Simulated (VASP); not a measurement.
Write the native input for VASP 6.6.1 that does the following.

| Quantity | Value |
| --- | --- |
| Task | single point |
| Functional | r2SCAN |
| Potentials or basis | VASP PAW PBE potentials, release 64 (P, Ga_d, Sb) |
| Cutoff | 440 eV |
| k mesh | 2 × 2 × 2 |
| Occupations | fermi-dirac, width 0.086 eV |
| Spin | no spin polarisation |
| Dipole correction | no |
| Further INCAR settings | ALGO = Normal; EDIFF = 1e-06; NBANDS = 86 |

Ga2SbP:

```
P Ga Sb
1.0
     8.18524    0.00000    0.00000
     0.00000    8.18524    0.00000
     0.00000    0.00000    5.80349
P Ga Sb
4 8 4
Direct
  0.99891 0.00448 0.01618
  0.98841 0.50725 0.96658
  0.48403 0.00335 0.99907
  0.51972 0.50442 0.01332
  0.00060 0.24301 0.77924
  0.24790 0.98627 0.25499
  0.98989 0.77982 0.75886
  0.25101 0.50528 0.19458
  0.50057 0.27526 0.75571
  0.73157 0.99487 0.21712
  0.50070 0.74726 0.78437
  0.79046 0.49489 0.26617
  0.24681 0.26142 0.48814
  0.24325 0.73125 0.51545
  0.75542 0.22668 0.49929
  0.74952 0.76043 0.49203
```

These files were run (other wordings do the same):

POSCAR

```
Ga2SbP
1.0
    8.1852437475      0.0000000000      0.0000000000
    0.0000000000      8.1852437475      0.0000000000
    0.0000000000      0.0000000000      5.8034925878
P Ga Sb
4 8 4
Direct
   -0.0010859787      0.0044784250      0.0161847368
   -0.0115875596      0.5072496468     -0.0334202202
    0.4840256591      0.0033532294     -0.0009325419
    0.5197246571      0.5044157666      0.0133235287
    0.0006013260      0.2430125554      0.7792359397
    0.2478963440     -0.0137315398      0.2549948979
   -0.0101062354      0.7798221039      0.7588606229
    0.2510091408      0.5052792718      0.1945759356
    0.5005726312      0.2752600985      0.7557073493
    0.7315691731     -0.0051349723      0.2171192572
    0.5007023769      0.7472572826      0.7843716402
    0.7904591726      0.4948892330      0.2661673082
    0.2468081663      0.2614164057      0.4881376097
    0.2432489565      0.7312506731      0.5154546085
    0.7554181880      0.2266785275      0.4992934782
    0.7495200130      0.7604318444      0.4920290595
```

INCAR.step1

```
SYSTEM = Ga2SbP
PREC = Accurate
ENCUT = 440
ISMEAR = -1
SIGMA = 0.086
LREAL = .FALSE.
LASPH = .TRUE.
NELM = 120
NBANDS = 86
GGA = PE
ALGO = Normal
EDIFF = 1E-5
LWAVE = .TRUE.
LCHARG = .FALSE.
GGA_COMPAT = .FALSE.
```

INCAR.step2

```
SYSTEM = Ga2SbP
PREC = Accurate
ENCUT = 440
EDIFF = 1E-6
ISMEAR = -1
SIGMA = 0.086
LREAL = .FALSE.
LASPH = .TRUE.
NELM = 120
ALGO = Normal
ISIF = 2
LWAVE = .FALSE.
LCHARG = .FALSE.
METAGGA = R2SCAN
LMIXTAU = .TRUE.
NBANDS = 86
ISTART = 1
GGA_COMPAT = .FALSE.
```

KPOINTS

```
regular mesh
0
G
  2 2 2
  0 0 0
```

Potentials or basis: VASP PAW PBE potentials, release 64 (P, Ga_d, Sb).

The run is started by

```sh
$ cat potpaw_PBE.64/P/POTCAR potpaw_PBE.64/Ga_d/POTCAR potpaw_PBE.64/Sb/POTCAR > POTCAR
$ cp INCAR.step1 INCAR
$ mpirun -np 1 vasp_std > vasp.out
$ cp INCAR.step2 INCAR
$ mpirun -np 1 vasp_std > vasp.out
```

Results of the run:

```json
{"Pressure": "0.2 GPa", "Largest force": "1.192 eV/Å", "Band gap on the k mesh": "0.57 eV (least direct gap 0.60 eV)"}
```

Caveat: the k points lie up to 0.54 Å⁻¹ apart; the atoms stand as in a frame of molecular dynamics; semilocal functionals underestimate gaps, and a narrow one can read as zero; the PAW data sets were made with another functional, which shifts forces and pressure a little; spin-orbit coupling is left out, which moves the levels of the heavy elements.

Run time: 24 min on 1 thread of Intel(R) Xeon(R) Platinum 8259CL CPU @ 2.50GHz (Skylake/Cascade Lake), on a shared host, peak memory 0.44 GiB.
